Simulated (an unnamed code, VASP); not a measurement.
HC20 in VASP and in the unnamed code

```
C H
1.0
     7.20155    0.00000    0.00000
    -3.31941    7.79078    0.00000
     0.00000    0.00000   22.79168
C H
40 2
Direct
  0.25011 0.16670 0.17550
  0.25011 0.66670 0.17550
  0.75011 0.16670 0.17550
  0.75011 0.66670 0.17550
  0.24989 0.33330 0.17550
  0.24989 0.83330 0.17550
  0.74989 0.33330 0.17550
  0.74989 0.83330 0.17550
  0.25011 0.41670 0.22913
  0.25011 0.91670 0.22913
  0.75011 0.41670 0.22913
  0.75011 0.91670 0.22913
  0.24989 0.08330 0.22913
  0.24989 0.58330 0.22913
  0.74989 0.08330 0.22913
  0.74989 0.58330 0.22913
  0.25005 0.16765 0.28273
  0.25005 0.66765 0.28273
  0.75005 0.16765 0.28273
  0.75005 0.66765 0.28273
  0.24995 0.33235 0.28273
  0.24995 0.83235 0.28273
  0.74995 0.33235 0.28273
  0.74995 0.83235 0.28273
  0.25006 0.41834 0.33654
  0.25006 0.91834 0.33654
  0.75006 0.41834 0.33654
  0.75006 0.91834 0.33654
  0.24994 0.08166 0.33654
  0.24994 0.58166 0.33654
  0.74994 0.08166 0.33654
  0.74994 0.58166 0.33654
  0.25019 0.17717 0.38574
  0.25019 0.67717 0.38574
  0.75019 0.17717 0.38574
  0.75019 0.67717 0.38574
  0.24981 0.32283 0.38574
  0.24981 0.82283 0.38574
  0.74981 0.32283 0.38574
  0.74981 0.82283 0.38574
  0.99981 0.27855 0.44761
  0.99981 0.36711 0.44761
```

Alike in both runs: task single point; functional LDA; k mesh 4 × 4 × 1; occupations gaussian, width 0.05 eV; no spin polarisation.

```csv
,VASP,unnamed code
version,VASP 6.6.1,unnamed code
potentials or method,"VASP PAW LDA potentials, release 64 (C, H)","scalar-relativistic, plane waves, PAW"
plane-wave cutoff (eV),520,420
valence electrons in the cell,162,162
```

The unnamed code gave:

| Item | Value |
| --- | --- |
| gap on the k mesh at the Fermi level (eV) | 0.02 |
| least direct gap on the mesh (eV) | 0.03 |
| rms of the force components (eV/Å) | 1.788 |

**Question.** What did VASP give for the same quantities?

**Answer.** gap on the k mesh at the Fermi level (eV): 0.02; least direct gap on the mesh (eV): 0.03; rms of the force components (eV/Å): 1.780.

The unnamed code warns that its potentials were made for another functional, while VASP's fit it. LDA's correlation is that of Perdew and Zunger in VASP and of Perdew and Wang (1992) in the unnamed code. Atom by atom the forces differ by 0.029 eV/Å (rms over components).

Time and hardware:

|  | VASP | unnamed code |
| --- | --- | --- |
| wall time | not given | 86 s |
| run on | 1 MPI rank | 4 threads |
| processor | AMD EPYC 7R13 (Zen 3) | Arm Neoverse N1 |
| GPUs | 1 NVIDIA H100 GPU | none |
| launch command | `mpirun -np 1 vasp_std > vasp.out` | `dft run input.yaml --threads 4 --pin off --max-ram 12288MiB --backend cpu --events-out ev --progress --plain --runs-dir out` |

Each time is that of a single run on a host shared with other jobs, which can slow it. A run may also have computed things that aren't shown. The unnamed code was a development build. These times show the scale of the cost.
